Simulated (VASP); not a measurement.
Input of a VASP 6.6.1 run:

The input INCAR:

```
SYSTEM = HfH3F
PREC = Accurate
ENCUT = 600
EDIFF = 1E-6
ISMEAR = 0
SIGMA = 0.15
LREAL = .FALSE.
LASPH = .TRUE.
NELM = 120
ALGO = Normal
ISIF = 2
LWAVE = .FALSE.
LCHARG = .TRUE.
GGA = PE
LELF = .TRUE.
LVHAR = .TRUE.
NBANDS = 18
GGA_COMPAT = .FALSE.
```

File KPOINTS:

```
regular mesh
0
G
  3 3 3
  0 0 0
```

Contents of POSCAR:

```
HfH3F
1.0
    3.2788678322      0.0000000000      0.0000000000
    0.0000000000      3.2788678322      0.0000000000
    0.0000000000      0.0000000000      3.9687640500
Hf H F
1 3 1
Direct
    0.0000000000      0.0000000000      0.8311950836
    0.5000000000      0.0000000000      1.0776525975
    0.0000000000      0.5000000000      1.0776525975
    0.0000000000      0.0000000000      0.3297030360
    0.5000000000      0.5000000000      0.6277976355
```

Potentials or basis: VASP PAW PBE potentials, release 64 (Hf_pv, H, F).

Run with:

```bash
$ cat potpaw_PBE.64/Hf_pv/POTCAR potpaw_PBE.64/H/POTCAR potpaw_PBE.64/F/POTCAR > POTCAR
$ mpirun -np 1 vasp_std > vasp.out
```

**Question.** Estimate the largest force.

**Answer.** 0.051 eV/Å.

**Question.** What does it give for the pressure?

**Answer.** -1.2 GPa.

**Question.** Estimate the band gap on the k mesh.

**Answer.** 3.33 eV.

Stress tensor (GPa, compression positive):
```
-1.58  0.00  0.00
 0.00 -1.58  0.00
 0.00  0.00 -0.48
```

Caveat: the k points lie up to 0.64 Å⁻¹ apart; spin-orbit coupling is left out, which moves the levels of the heavy elements. A k mesh can miss the band edges.

The PBE single point behind this (5 atoms in its input) needed 8.2 s (wall time) on one MPI rank of Intel Xeon 8481C. The host was shared, so the time is rough.
